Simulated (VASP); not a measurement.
# Co (P6_3/mmc) in VASP: single point with PBEsol

Aim: the single point of Co with PBEsol.

Everything below comes from runs of VASP 6.6.1. Logs are shortened: lines on timing, memory, paths and dates and some standing lists are left out, and cuts for length are marked.

## 1. The cell of the first run

It takes space group P6_3/mmc (No. 194, hexagonal). The conventional cell has a = 2.456 Å, b = 2.456 Å, c = 3.968 Å, α = 90.00°, β = 90.00°, γ = 120.00°. Within 3.2 Å of Co (site symmetry -6m2) lie 12 Co at 2.44 to 2.46 Å.

## 2. Single point, PBEsol, collinear spin, ferromagnetic start

The input, INCAR:

```
PREC     = Accurate       # precision mode
ENCUT    = 600            # plane-wave cutoff, eV
EDIFF    = 1E-6           # SCF threshold, eV
ISMEAR   = 0              # smearing method
SIGMA    = 0.1            # smearing width, eV
LREAL    = False          # projectors in reciprocal space
LASPH    = True           # aspherical terms in the spheres
NELM     = 200            # most SCF steps
ALGO     = Normal         # electronic algorithm
ISIF     = 2              # what is computed and relaxed
LWAVE    = False          # write WAVECAR
LCHARG   = False          # write CHGCAR
ISPIN    = 2              # spin polarisation
MAGMOM   = 1.79 1.79      # initial moments
LORBIT   = 11             # projections on sites
LMAXMIX  = 4              # l up to which the mixer works
GGA      = PS             # functional
NBANDS   = 20             # bands
GGA_COMPAT= False
```

The input, KPOINTS:

```
Automatic mesh
0
Gamma
  6 6 4
```

The input, POSCAR:

```
Co
1.0
    2.4557788735      0.0000000000      0.0000000000
   -1.2278894368      2.1267668905      0.0000000000
    0.0000000000      0.0000000000      3.9676307829
Co
2
Direct
    0.3333333333      0.6666666667      0.2500000000
    0.6666666667      0.3333333333      0.7500000000
```

Potentials or basis: VASP PAW PBE potentials, release 64 (Co).

The run is started by

```console
cat potpaw_PBE.64/Co/POTCAR > POTCAR
mpirun -np 1 vasp_std > vasp.out
```

OUTCAR:

```text
PREC = Accurate
   ENCUT = 600
   EDIFF = 1E-6
   ISMEAR = 0
   LREAL = False
   LASPH = True
   NELM = 200
   ISIF = 2
   ISPIN = 2
   LORBIT = 11
   GGA = PS

 ion  position               nearest neighbor table
   1  0.333  0.667  0.250-   2 2.44   2 2.44   2 2.44   2 2.44   2 2.44   2 2.44
   2  0.667  0.333  0.750-   1 2.44   1 2.44   1 2.44   1 2.44   1 2.44   1 2.44

  LATTYP: Found a hexagonal cell.
 ALAT       =     2.4557788735
 C/A-ratio  =     1.6156303101

  Lattice vectors:

 A1 = (   2.4557788735,   0.0000000000,   0.0000000000)
 A2 = (  -1.2278894368,   2.1267668905,   0.0000000000)
 A3 = (   0.0000000000,   0.0000000000,   3.9676307829)

Analysis of symmetry for initial positions (statically):
=====================================================================
 Subroutine PRICEL returns:
 Original cell was already a primitive cell.

 Routine SETGRP: Setting up the symmetry group for a
 hexagonal supercell.

 Subroutine GETGRP returns: Found 24 space group operations
 (whereof 12 operations were pure point group operations)
 out of a pool of 24 trial point group operations.

The static configuration has the point symmetry D_3d.
 The point group associated with its full space group is D_6h.

Analysis of symmetry for dynamics (positions and initial velocities):
=====================================================================
 Subroutine PRICEL returns:
 Original cell was already a primitive cell.

 Routine SETGRP: Setting up the symmetry group for a
 hexagonal supercell.

 Subroutine GETGRP returns: Found 24 space group operations
 (whereof 12 operations were pure point group operations)
 out of a pool of 24 trial point group operations.

The dynamic configuration has the point symmetry D_3d.
 The point group associated with its full space group is D_6h.

Analysis of structural, dynamic, and magnetic symmetry:
=====================================================================
 Subroutine PRICEL returns:
 Original cell was already a primitive cell.

 Routine SETGRP: Setting up the symmetry group for a
 hexagonal supercell.

 Subroutine GETGRP returns: Found 24 space group operations
 (whereof 12 operations were pure point group operations)
 out of a pool of 24 trial point group operations.

The overall configuration has the point symmetry D_3d.
 The point group associated with its full space group is D_6h.

 Subroutine INISYM returns: Found 24 space group operations
 (whereof 12 operations are pure point group operations),
 and found     1 'primitive' translations

[... 114 lines left out ...]
   LORBIT       =     11    0 simple, 1 ext, 2 COOP (PROOUT), +10 PAW based schemes
   GGA     = PS    functional components
   LHFCALC =     F    Hartree Fock is set to
   AEXX    =    0.0000 exact exchange contribution
   IVDW    =     0    specifies the selected vdW correction
   LEPSILON=     F    determine dielectric tensor
   LRPA    =     F    only Hartree local field effects (RPA)
 spin polarized calculation
 Gauss-broadening in eV      SIGMA  =   0.10
  energy-cutoff  :      600.00
  volume of cell :       20.72
 maximum number of plane-waves:       705
 NGX is ok and might be reduce to    20

 number of electron      18.0000001 magnetization       3.0714818

 Free energy of the ion-electron system (eV)
  ---------------------------------------------------
  ext. energy  EPLUGINS =         0.00000000
  ---------------------------------------------------
  free energy    TOTEN  =       -15.50579093 eV

  energy without entropy =      -15.49801069  energy(sigma->0) =      -15.50190081

 E-fermi :  10.7168     XC(G=0): -13.8512

 val. band max:       10.6299488808   @ k =   0.5000  -0.0000   0.5000
 cond. band min:      10.7552969004   @ k =   0.1667   0.1667   0.2500
 fundamental gap:      0.1253480196
 Fermi energy:        10.7168052601

 spin component 1

 k-point     1 :       0.0000    0.0000    0.0000
  band No.  band energies     occupation
      1       1.4887      1.00000
      2       5.3896      1.00000
      3       8.1125      1.00000
      4       8.1462      1.00000
      5       8.1462      1.00000
      6       8.4885      1.00000
[... 459 lines left out ...]
      6       7.7465      1.00000
[... 12 lines left out ...]
     19      34.8861      0.00000
     20      34.8861      0.00000
 Fermi energy:        10.7168052601

 spin component 2

 k-point     1 :       0.0000    0.0000    0.0000
  band No.  band energies     occupation
      1       1.5567      1.00000
      2       6.3042      1.00000
      3       9.6549      1.00000
      4       9.6932      1.00000
      5       9.6932      1.00000
      6      10.0876      1.00000
[... 472 lines left out ...]
     19      35.0440      0.00000
     20      35.0440      0.00000

------------------------ aborting loop because EDIFF is reached ----------------------------------------

  FORCE on cell =-STRESS in cart. coord.  units (eV):
  Direction    XX          YY          ZZ          XY          YZ          ZX
  --------------------------------------------------------------------------------------
  -------------------------------------------------------------------------------------
  Total       -0.2267601     -0.2267601     -0.1981543      0.0000000     -0.0000000      0.0000000
  in kB      -17.5322126    -17.5322126    -15.3205270      0.0000000     -0.0000000      0.0000000
  external PRESSURE =     -16.7949841 kB  Pullay stress =       0.0000000 kB

 VOLUME and BASIS-vectors are now :
 -----------------------------------------------------------------------------
  energy-cutoff  :      600.00
  volume of cell :       20.72
      direct lattice vectors                 reciprocal lattice vectors
     2.455778873  0.000000000  0.000000000     0.407202786  0.235098638  0.000000000
    -1.227889437  2.126766890  0.000000000     0.000000000  0.470197277  0.000000000
     0.000000000  0.000000000  3.967630783     0.000000000  0.000000000  0.252039581

 POSITION                                       TOTAL-FORCE (eV/Angst)
 -----------------------------------------------------------------------------------
     -0.00000      1.41784      0.99191        -0.000000      0.000000      0.000000
      1.22789      0.70892      2.97572         0.000000      0.000000      0.000000
 -----------------------------------------------------------------------------------
    total drift:                               -0.000000      0.000000     -0.000000

  FREE ENERGIE OF THE ION-ELECTRON SYSTEM (eV)
  ---------------------------------------------------
  free  energy   TOTEN  =       -15.5057909254 eV

  energy  without entropy=      -15.4980106854  energy(sigma->0) =      -15.50190081

 total charge

# of ion       s       p       d       tot
------------------------------------------
    1        0.507   0.560   7.300   8.367
    2        0.507   0.560   7.300   8.367
--------------------------------------------------
tot          1.014   1.120  14.600  16.734

 magnetization (x)

# of ion       s       p       d       tot
------------------------------------------
    1       -0.017  -0.047   1.606   1.542
    2       -0.017  -0.047   1.606   1.542
--------------------------------------------------
tot         -0.034  -0.095   3.212   3.084
```

OSZICAR:

```text
N       E                     dE             d eps       ncg     rms          rms(c)
DAV:   1     0.911653966994E+02    0.91165E+02   -0.86972E+03  1800   0.133E+03
DAV:   2    -0.127329382569E+02   -0.10390E+03   -0.92930E+02  1704   0.234E+02
DAV:   3    -0.179378670731E+02   -0.52049E+01   -0.50147E+01  1920   0.620E+01
DAV:   4    -0.180187910387E+02   -0.80924E-01   -0.80851E-01  2068   0.666E+00
DAV:   5    -0.180211233971E+02   -0.23324E-02   -0.23322E-02  1964   0.110E+00    0.165E+01
DAV:   6    -0.159637245400E+02    0.20574E+01   -0.77671E+00  1880   0.602E+01    0.737E+00
DAV:   7    -0.155458097394E+02    0.41791E+00   -0.11838E+00  2004   0.212E+01    0.395E+00
DAV:   8    -0.155232023073E+02    0.22607E-01   -0.13583E-02  2192   0.877E-01    0.182E+00
DAV:   9    -0.155069806959E+02    0.16222E-01   -0.13456E-03  2860   0.740E-01    0.539E-01
DAV:  10    -0.155057371415E+02    0.12436E-02   -0.68138E-04  2264   0.364E-01    0.118E-01
DAV:  11    -0.155057974829E+02   -0.60341E-04   -0.68433E-05  2120   0.937E-02    0.349E-02
DAV:  12    -0.155057935544E+02    0.39286E-05   -0.34251E-06  1944   0.182E-02    0.201E-02
DAV:  13    -0.155057909153E+02    0.26391E-05   -0.12697E-06  1284   0.196E-02    0.858E-03
DAV:  14    -0.155057909254E+02   -0.10117E-07   -0.67408E-07  1080   0.102E-02
   1 F= -.15505791E+02 E0= -.15501901E+02  d E =-.778024E-02  mag=     3.0719
```

stdout:

```text
POSCAR found type information on POSCAR Co
 POSCAR found :  1 types and       2 ions
 scaLAPACK will be used
 -----------------------------------------------------------------------------
|                                                                             |
|                                                                             |
|     You enforced a specific xc type in the INCAR file but a different       |
|     I HOPE YOU KNOW WHAT YOU ARE DOING!                                     |
|                                                                             |
 -----------------------------------------------------------------------------

 LDA part: xc-table for (Slater+PW92), standard interpolation
 POSCAR, INCAR and KPOINTS ok, starting setup
 FFT: planning ... GRIDC
 FFT: planning ... GRID_SOFT
 FFT: planning ... GRID
 WAVECAR not read
 entering main loop
```

Wall time 22 s (1 thread of Intel Xeon 8481C, shared host); peak memory 0.15 GiB.

What came out:

| Item | Value |
| --- | --- |
| Free energy | -15.5058 eV |
| Pressure | -1.7 GPa |
| Net moment | 3.07 μB per cell |
| Site moments | Co +1.54 μB |
| Valence electrons inside the program's atomic spheres | Co 8.37 |

Levels at points of the mesh, in eV from the Fermi level:
Spin up:
```
           k point  band 8  band 9  band 10  band 11  band 12  band 13
(0.00, 0.00, 0.00)   -1.86   -1.86    -0.67    -0.67    -0.14     6.81
(0.50, 0.00, 0.00)   -0.52   -0.42    -0.36     1.47     3.58    10.04
(0.00, 0.00, 0.50)   -2.65   -1.00    -1.00    -1.00    -1.00    15.57
(0.50, 0.00, 0.50)   -0.96   -0.42    -0.42     1.66     1.66     7.70
```
Spin down:
| k point | band 6 | band 7 | band 8 | band 9 | band 10 | band 11 |
| --- | --- | --- | --- | --- | --- | --- |
| (0.00, 0.00, 0.00) | -0.63 | -0.63 | -0.21 | -0.21 | -0.11 | 1.10 |
| (0.50, 0.00, 0.00) | -1.11 | -0.66 | 1.26 | 1.39 | 1.44 | 2.69 |
| (0.00, 0.00, 0.50) | -1.10 | -1.10 | -1.10 | 0.74 | 0.74 | 0.74 |
| (0.50, 0.00, 0.50) | -0.09 | 0.27 | 0.27 | 1.37 | 1.37 | 2.33 |

Caveat: the k points lie up to 0.49 Å⁻¹ apart; the PAW data sets were made with another functional, which shifts forces and pressure a little.
